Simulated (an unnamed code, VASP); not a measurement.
## One calculation of Na2F, two programs

Contents of INCAR:

```
PREC = Accurate
ENCUT = 600
EDIFF = 1E-7
ISMEAR = 0
SIGMA = 0.1
LREAL = False
LASPH = True
NELM = 80
ALGO = Normal
ISIF = 3
LWAVE = False
LCHARG = False
GGA = PE
IBRION = 2
NSW = 100
EDIFFG = -0.01
```

The input KPOINTS:

```
Automatic mesh
0
Gamma
  14 14 10
```

POSCAR

```
Na2F
1.0
    3.3898699100      0.0000000000      0.0000000000
    0.0000000000      3.3898699100      0.0000000000
    0.0000000000      0.0000000000      4.7940000000
Na F
2 1
Direct
    0.0000000000      0.0000000000      0.0000000000
    0.5000000000      0.5000000000      0.5000000000
    0.0000000000      0.0000000000      0.5000000000
```

Input for the unnamed code:

```yaml
crystal:
  lattice:
    - [3.38986991, 0.0, 0.0]
    - [0.0, 3.38986991, 0.0]
    - [0.0, 0.0, 4.794]
  atoms:
    - { symbol: Na, position: [0.0, 0.0, 0.0] }
    - { symbol: Na, position: [0.5, 0.5, 0.5] }
    - { symbol: F, position: [0.0, 0.0, 0.5] }
basis:
  ecutwfc: 420
kpoints:
  mp_grid: { grid: [14, 14, 10] }
hamiltonian:
  xc: pbe
scf:
  occupations: { method: gaussian, width: 0.1 }
output:
  forces: true
  stress: true
  eigenvalues: true
  write_density: true
  write_potential: true
  elf: true
  volumetric_format: npy
relax:
  adjacent_minimum: "off"
  f_tol: 0.01
  max_steps: 80
  cell: { stress_tol: 0.05 }
```

Change from the starting cell: ordered vacancies on the anion sites of rock salt (P4/mmm, No. 123).

Alike in both runs: task relaxation of cell and atoms; functional PBE; k mesh 14 × 14 × 10; occupations gaussian, width 0.1 eV; no spin polarisation.

```csv
,VASP,unnamed code
version,VASP 6.6.1,unnamed code
potentials or method,"VASP PAW PBE potentials, release 64 (Na_pv, F)","scalar-relativistic, plane waves, PAW"
plane-wave cutoff (eV),600,420
valence electrons in the cell,21,25
```

The unnamed code gave:

```
gap on the k mesh at the Fermi level, each at its own relaxed structure (eV)  : none
relaxed volume (Å³/atom)                                                      : 20.15
relaxed length of the cell vector where the two differ most in proportion (Å) : 5.313
```

Question: What did VASP give for the same quantities?

Answer: gap on the k mesh at the Fermi level, each at its own relaxed structure (eV): none; relaxed volume (Å³/atom): 20.01; relaxed length of the cell vector where the two differ most in proportion (Å): 5.265.

A gap of «none» marks a metal or a gap that the smearing closes. VASP's potentials hold 21 valence electrons a cell and the unnamed code's 25, so a difference there can come from the potentials and not from the codes.

Run times:

|  | unnamed code | VASP |
| --- | --- | --- |
| wall time | 139 s | not given |
| run on | 1 thread | 1 core |
| processor | Arm Neoverse V1 | Intel Xeon Platinum 8259CL (Skylake/Cascade Lake) |
| launch command | `dft run input.yaml --threads 1 --pin off --max-ram 2048MiB --backend cpu --events-out ev --progress --plain --runs-dir out` | `mpirun -np 1 vasp_std > vasp.out` |

Each run was timed once on a host shared with other jobs, which can slow it. The unnamed code's time covers its whole relaxation, of 12 steps. The unnamed code was a development build.
